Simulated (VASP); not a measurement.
# SrO (Cmmm) in VASP: single point with HSE06

Aim: the single point of SrO with HSE06.

Program: VASP 6.6.1. These are calculated values, not measurements. Logs are shortened: lines on timing, memory, paths and dates and some standing lists are left out, and cuts for length are marked.

## (1) The cell of the first run

It takes space group Cmmm (No. 65, orthorhombic). The conventional cell has a = 4.274 Å, b = 4.502 Å, c = 3.103 Å, α = 90.00°, β = 90.00°, γ = 90.00°. Within 3.5 Å of Sr (site symmetry mmm) lie 8 O at 2.64 to 2.73 Å and 6 Sr at 3.10 Å. O (site symmetry mmm) has 8 Sr at 2.64 to 2.73 Å and 6 O at 3.10 Å within 3.5 Å.

## (2) Single point, HSE06 (shear xy strain -5.2%)

File POSCAR:

```
SrO
1.0
    3.1028650697     -0.0808296351      0.0000000000
   -0.0808296351      3.1028650697      0.0000000000
    0.0000000000      0.0000000000      3.1028650697
Sr O
1 1
Direct
    0.0000000000      0.0000000000      0.0000000000
    0.5000000000      0.5000000000      0.5000000000
```

File INCAR.step1:

```
SYSTEM = SrO
PREC = Accurate ; ENCUT = 520
EDIFF = 1E-5 ; ISMEAR = 0
SIGMA = 0.01 ; LREAL = .FALSE.
LASPH = .TRUE. ; NELM = 60
ALGO = Normal ; ISIF = 2
LWAVE = .TRUE. ; GGA = PE
NBANDS = 15
```

File INCAR.step2:

```
SYSTEM = SrO
PREC = Accurate ; ENCUT = 520
EDIFF = 1E-6 ; ISMEAR = 0
SIGMA = 0.01 ; LREAL = .FALSE.
LASPH = .TRUE. ; NELM = 60
ALGO = Normal ; ISIF = 2
LWAVE = .FALSE. ; LCHARG = .TRUE.
GGA = PE ; LHFCALC = .TRUE.
HFSCREEN = 0.2079 ; PRECFOCK = Normal
LELF = .TRUE. ; LVHAR = .TRUE.
ISTART = 1 ; NBANDS = 15
```

File KPOINTS:

```
regular mesh
0
G
  6 6 6
  0 0 0
```

Potentials or basis: VASP PAW PBE potentials, release 64 (Sr_sv, O).

Run with:

```console
cat potpaw_PBE.64/Sr_sv/POTCAR potpaw_PBE.64/O/POTCAR > POTCAR
cp INCAR.step1 INCAR
mpirun -np 1 vasp_std > vasp.out
cp INCAR.step2 INCAR
mpirun -np 1 vasp_std > vasp.out
```

OUTCAR:

```text
SYSTEM = SrO
   PREC = Accurate
   ENCUT = 520
   EDIFF = 1E-6
   ISMEAR = 0
   LREAL = .FALSE.
   LASPH = .TRUE.
   NELM = 60
   ISIF = 2
   GGA = PE
   LHFCALC = .TRUE.
   HFSCREEN = 0.2079
   PRECFOCK = Normal
   ISTART = 1

 ion  position               nearest neighbor table
   1  0.000  0.000  0.000-   2 2.64   2 2.64   2 2.64   2 2.64   2 2.73   2 2.73   2 2.73   2 2.73

   2  0.500  0.500  0.500-   1 2.64   1 2.64   1 2.64   1 2.64   1 2.73   1 2.73   1 2.73   1 2.73

  LATTYP: Found a base centered orthorhombic cell.
 ALAT       =     4.2738034976
 B/A-ratio  =     1.0534935059
 C/A-ratio  =     0.7260195916

  Lattice vectors:

 A1 = (   3.1028650697,  -0.0808296351,   0.0000000000)
 A2 = (  -0.0808296351,   3.1028650697,   0.0000000000)
 A3 = (   0.0000000000,   0.0000000000,   3.1028650697)

Analysis of symmetry for initial positions (statically):
=====================================================================
 Subroutine PRICEL returns:
 Original cell was already a primitive cell.

 Routine SETGRP: Setting up the symmetry group for a
 base centered orthorhombic supercell.

 Subroutine GETGRP returns: Found  8 space group operations
 (whereof  8 operations were pure point group operations)
 out of a pool of  8 trial point group operations.

The static configuration has the point symmetry D_2h.

Analysis of symmetry for dynamics (positions and initial velocities):
=====================================================================
 Subroutine PRICEL returns:
 Original cell was already a primitive cell.

 Routine SETGRP: Setting up the symmetry group for a
 base centered orthorhombic supercell.

 Subroutine GETGRP returns: Found  8 space group operations
 (whereof  8 operations were pure point group operations)
 out of a pool of  8 trial point group operations.

The dynamic configuration has the point symmetry D_2h.

 Subroutine INISYM returns: Found  8 space group operations
 (whereof  8 operations are pure point group operations),
 and found     1 'primitive' translations

----------------------------------------------------------------------------------------

                                     Primitive cell

  volume of cell :      29.8534

  direct lattice vectors                    reciprocal lattice vectors
     3.102865070 -0.080829635  0.000000000     0.322501637  0.008401168  0.000000000
    -0.080829635  3.102865070  0.000000000     0.008401168  0.322501637  0.000000000
     0.000000000  0.000000000  3.102865070     0.000000000  0.000000000  0.322282786

  length of vectors
     3.103917697  3.103917697  3.102865070     0.322611043  0.322611043  0.322282786

  position of ions in fractional coordinates (direct lattice)
     0.000000000  0.000000000  0.000000000
     0.500000000  0.500000000  0.500000000

  ion indices of the primitive-cell ions
   primitive index   ion index
                 1           1
                 2           2

----------------------------------------------------------------------------------------

 KPOINTS: regular mesh

Automatic generation of k-mesh.
 Grid dimensions read from file:
 generate k-points for:    6    6    6

 Generating k-lattice:

  Cartesian coordinates                     Fractional coordinates (reciprocal lattice)
     0.053750273  0.001400195  0.000000000     0.166666667  0.000000000  0.000000000
     0.001400195  0.053750273  0.000000000     0.000000000  0.166666667  0.000000000
     0.000000000  0.000000000  0.053713798     0.000000000  0.000000000  0.166666667

  Length of vectors
     0.053768507  0.053768507  0.053713798

  Shift w.r.t. Gamma in fractional coordinates (k-lattice)
     0.000000000  0.000000000  0.000000000

 Subroutine IBZKPT returns following result:
 ===========================================

 Found     52 irreducible k-points:

 Following reciprocal coordinates:
            Coordinates               Weight
  0.000000  0.000000  0.000000      1.000000
  0.166667 -0.000000  0.000000      4.000000
  0.333333 -0.000000  0.000000      4.000000
  0.500000  0.000000  0.000000      2.000000
  0.166667  0.166667  0.000000      2.000000
  0.333333  0.166667  0.000000      4.000000
[... 16 lines left out ...]
  0.333333  0.333333  0.166667      4.000000
  0.500000  0.333333  0.166667      8.000000
 [... further k-points ...]
   k-points           NKPTS =     52   k-points in BZ     NKDIM =    216   number of bands    NBANDS=     15
   number of dos      NEDOS =    301   number of ions     NIONS =      2
   total plane-waves  NPLWV =  13824
   dimension x,y,z NGX =    24 NGY =   24 NGZ =   24
   dimension x,y,z NGXF=    48 NGYF=   48 NGZF=   48
   ions per type =               1   1
   NGX,Y,Z   is equivalent  to a cutoff of  12.85, 12.85, 12.86 a.u.
   NGXF,Y,Z  is equivalent  to a cutoff of  25.71, 25.71, 25.72 a.u.
 SYSTEM =  SrO
   PREC   = accura    normal or accurate (medium, high low for compatibility)
   ISTART =      1    job   : 0-new  1-cont  2-samecut
   ICHARG =      0    charge: 1-file 2-atom 10-const
   ISPIN  =      1    spin polarized calculation?
   LNONCOLLINEAR =      F non collinear calculations
   LSORBIT =      F    spin-orbit coupling
   LASPH  =      T    aspherical Exc in radial PAW
   ENCUT  =  520.0 eV  38.22 Ry    6.18 a.u.   5.77  5.77  5.77*2*pi/ulx,y,z
   NELM   =     60;   NELMIN=  2; NELMDL=  0     # of ELM steps
   EDIFF  = 0.1E-05   stopping-criterion for ELM
   LREAL  =      F    real-space projection
   EDIFFG = 0.1E-04   stopping-criterion for IOM
   NSW    =      0    number of steps for IOM
   IBRION =     -1    ionic relax: 0-MD 1-quasi-New 2-CG
   NFREE  =      0    steps in history (QN), initial steepest desc. (CG)
   ISIF   =      2    stress and relaxation
   ISYM   =      3    0-nonsym 1-usesym 2-fastsym
   POTIM  = 0.5000    time-step for ionic-motion
   TEBEG  =    0.0;   TEEND  =   0.0 temperature during run
   PSTRESS=    0.0 pullay stress
   NELECT =      16.0000    total number of electrons
   NUPDOWN=      -1.0000    fix difference up-down
   EMIN   =  10.00;   EMAX   =-10.00  energy-range for DOS
   EFERMI =   0.00;   METHOD = LEGACY
   ISMEAR =     0;   SIGMA  =   0.01  broadening in eV -4-tet -1-fermi 0-gaus
   EFERMI_NEDOS =   21; number of points for ismear=-14 and -15
   IALGO  =     38    algorithm
   IMIX   =      1    mixing-type and parameters
     AMIX     =   0.40;   BMIX     =  1.00
     AMIX_MAG =   1.60;   BMIX_MAG =  1.00
  volume/ion in A,a.u.               =      14.93       100.73
  Fermi-wavevector in a.u.,A,eV,Ry     =   1.329791  2.512941 24.059799  1.768345
  Thomas-Fermi vector in A             =   2.458927
   LORBIT       =      0    0 simple, 1 ext, 2 COOP (PROOUT), +10 PAW based schemes
   GGA     = PE    functional components
   LHFCALC =     T    Hartree Fock is set to
   PRECFOCK=normal    Normal, Fast or Accurate (Low or Medium for compatibility)
   ENCUT4O =  -1.0   cutoff for four orbital integrals eV
   NKREDX  =     1    reduce k-point grid by
   NKREDY  =     1    reduce k-point grid by
   NKREDZ  =     1    reduce k-point grid by
   AEXX    =    0.2500 exact exchange contribution
   HFSCREEN=    0.2079 screening length (either q_TF or 0.3 A-1)
   HFSCREENC=   0.2079 screening length for correlation (either q_TF or 0.3 A-1)
   ENCUTFOCK=  -1.0 apply spherical cutoff to Coloumb kernel
   IVDW    =     0    specifies the selected vdW correction
   LEPSILON=     F    determine dielectric tensor
   LRPA    =     F    only Hartree local field effects (RPA)
 non-spin polarized calculation
 Gauss-broadening in eV      SIGMA  =   0.01
  energy-cutoff  :      520.00
  volume of cell :       29.85
 maximum number of plane-waves:       820
  NGX = 18; NGY = 18; NGZ = 18

 number of electron      16.0000006 magnetization

 Free energy of the ion-electron system (eV)
  ---------------------------------------------------
  ext. energy  EPLUGINS =         0.00000000
  ---------------------------------------------------
  free energy    TOTEN  =       -13.35905509 eV

  energy without entropy =      -13.35905509  energy(sigma->0) =      -13.35905509

 E-fermi :   2.1952     XC(G=0):  -8.9000

 val. band max:        2.1040944490   @ k =   0.5000   0.0000   0.5000
 cond. band min:       6.3782504618   @ k =   0.0000   0.0000   0.0000
 fundamental gap:      4.2741560127
 Fermi energy:         2.1952221229

 k-point     1 :       0.0000    0.0000    0.0000
  band No.  band energies     occupation
      1     -33.7826      2.00000
      2     -15.1196      2.00000
      3     -13.6739      2.00000
      4     -13.6526      2.00000
      5     -13.6364      2.00000
      6       2.0277      2.00000
      7       2.0303      2.00000
      8       2.0306      2.00000
      9       6.3783      0.00000
     10       6.4024      0.00000
     11       8.3673      0.00000
     12      14.4903      0.00000
     13      14.5374      0.00000
     14      14.6825      0.00000
     15      23.6441      0.00000

 k-point     2 :       0.1667   -0.0000    0.0000
  band No.  band energies     occupation
      1     -33.7237      2.00000
      2     -15.6737      2.00000
      3     -13.6091      2.00000
      4     -13.5972      2.00000
      5     -13.3714      2.00000
      6       1.0258      2.00000
      7       1.8760      2.00000
      8       1.8763      2.00000
      9       6.6531      0.00000
     10       7.7041      0.00000
     11       9.5118      0.00000
     12      14.1320      0.00000
     13      14.1590      0.00000
     14      14.7329      0.00000
     15      20.5797      0.00000

 k-point     3 :       0.3333   -0.0000    0.0000
  band No.  band energies     occupation
      1     -33.6028      2.00000
      2     -16.5474      2.00000
      3     -13.5268      2.00000
      4     -13.4835      2.00000
      5     -12.9571      2.00000
      6      -0.4474      2.00000
      7       1.5559      2.00000
      8       1.5591      2.00000
      9       7.2865      0.00000
     10      10.2091      0.00000
     11      12.0526      0.00000
     12      13.5590      0.00000
     13      13.6094      0.00000
     14      15.0674      0.00000
     15      17.5432      0.00000

 k-point     4 :       0.5000    0.0000    0.0000
  band No.  band energies     occupation
      1     -33.5406      2.00000
      2     -16.9312      2.00000
      3     -13.4825      2.00000
      4     -13.4251      2.00000
      5     -12.7739      2.00000
      6      -1.0604      2.00000
      7       1.3901      2.00000
      8       1.3945      2.00000
      9       7.6753      0.00000
     10      11.2545      0.00000
     11      13.3472      0.00000
     12      13.4521      0.00000
     13      14.2803      0.00000
     14      15.2548      0.00000
     15      16.3251      0.00000
[... 307 lines left out ...]
 k-point    22 :      -0.1667    0.1667    0.1667
  band No.  band energies     occupation
      1     -33.6120      2.00000
      2     -15.7968      2.00000
      3     -14.0041      2.00000
      4     -13.9954      2.00000
      5     -12.9808      2.00000
      6       0.9116      2.00000
      7       1.2924      2.00000
      8       1.3225      2.00000
      9       8.4379      0.00000
     10       8.4677      0.00000
     11      10.7602      0.00000
     12      13.0322      0.00000
     13      13.3233      0.00000
     14      13.7150      0.00000
     15      22.1032      0.00000

 k-point    23 :       0.3333    0.3333    0.1667
  band No.  band energies     occupation
      1     -33.3838      2.00000
      2     -15.8982      2.00000
      3     -14.8101      2.00000
      4     -13.8052      2.00000
      5     -13.3821      2.00000
      6       0.1489      2.00000
      7       0.5172      2.00000
      8       1.3213      2.00000
      9       9.5768      0.00000
     10      10.1560      0.00000
     11      11.7031      0.00000
     12      12.6539      0.00000
     13      12.8438      0.00000
     14      15.2957      0.00000
     15      21.3576      0.00000

 k-point    24 :       0.5000    0.3333    0.1667
  band No.  band energies     occupation
      1     -33.3299      2.00000
      2     -15.8109      2.00000
      3     -14.7194      2.00000
      4     -13.9723      2.00000
      5     -13.6885      2.00000
      6       0.1143      2.00000
      7       0.2783      2.00000
      8       1.4135      2.00000
      9       9.3959      0.00000
     10       9.7308      0.00000
     11      11.7152      0.00000
     12      12.1898      0.00000
     13      13.9802      0.00000
     14      17.7055      0.00000
     15      19.4523      0.00000

 [... further k-points ...]
[... 5 lines left out ...]
  --------------------------------------------------------------------------------------
  -------------------------------------------------------------------------------------
  Total        0.1605406      0.1605406      0.1534044      0.0147886      0.0000000      0.0000000
  in kB        8.6159213      8.6159213      8.2329336      0.7936756      0.0000000      0.0000000
  external PRESSURE =       8.4882587 kB  Pullay stress =       0.0000000 kB

 VOLUME and BASIS-vectors are now :
 -----------------------------------------------------------------------------
  energy-cutoff  :      520.00
  volume of cell :       29.85
      direct lattice vectors                 reciprocal lattice vectors
     3.102865070 -0.080829635  0.000000000     0.322501637  0.008401168  0.000000000
    -0.080829635  3.102865070  0.000000000     0.008401168  0.322501637  0.000000000
     0.000000000  0.000000000  3.102865070     0.000000000  0.000000000  0.322282786

 POSITION                                       TOTAL-FORCE (eV/Angst)
 -----------------------------------------------------------------------------------
      0.00000      0.00000      0.00000         0.000000      0.000000      0.000000
      1.51102      1.51102      1.55143        -0.000000      0.000000      0.000000
 -----------------------------------------------------------------------------------
    total drift:                               -0.000001      0.000000     -0.000000

  FREE ENERGIE OF THE ION-ELECTRON SYSTEM (eV)
  ---------------------------------------------------
  free  energy   TOTEN  =       -13.3590550948 eV

  energy  without entropy=      -13.3590550948  energy(sigma->0) =      -13.35905509
```

Wall time 87 min (1 thread of Intel Xeon Platinum 8259CL at 2.50GHz (Skylake/Cascade Lake), shared host); peak memory 0.27 GiB.

What came out:

| Item | Value |
| --- | --- |
| Free energy | -13.3591 eV |
| Pressure | 0.8 GPa |
| Band gap on the k mesh | 4.27 eV (least direct gap 4.35 eV) |

Levels at points of the mesh, in eV from the valence-band top:
```csv
k point,band 6,band 7,band 8,band 9,band 10,band 11
"(0.00, 0.00, 0.00)",-0.08,-0.07,-0.07,4.27,4.30,6.26
"(0.50, 0.00, 0.00)",-3.16,-0.71,-0.71,5.57,9.15,11.24
"(0.50, 0.50, 0.00)",-1.44,-1.25,0.00,5.70,6.25,9.16
"(0.00, 0.00, 0.50)",-3.17,-0.91,-0.48,5.56,9.14,10.84
"(0.50, 0.00, 0.50)",-1.34,-1.33,0.00,5.73,6.14,9.35
"(0.50, 0.50, 0.50)",-3.17,-3.16,-3.14,9.86,10.22,10.59
```

Caveat: the cell differs from its parent crystal (shear xy strain -5.2%); the structure was generated, so it needn't be the stable form of SrO; the PAW data sets were made with another functional, which shifts forces and pressure a little. A k mesh can miss the band edges.
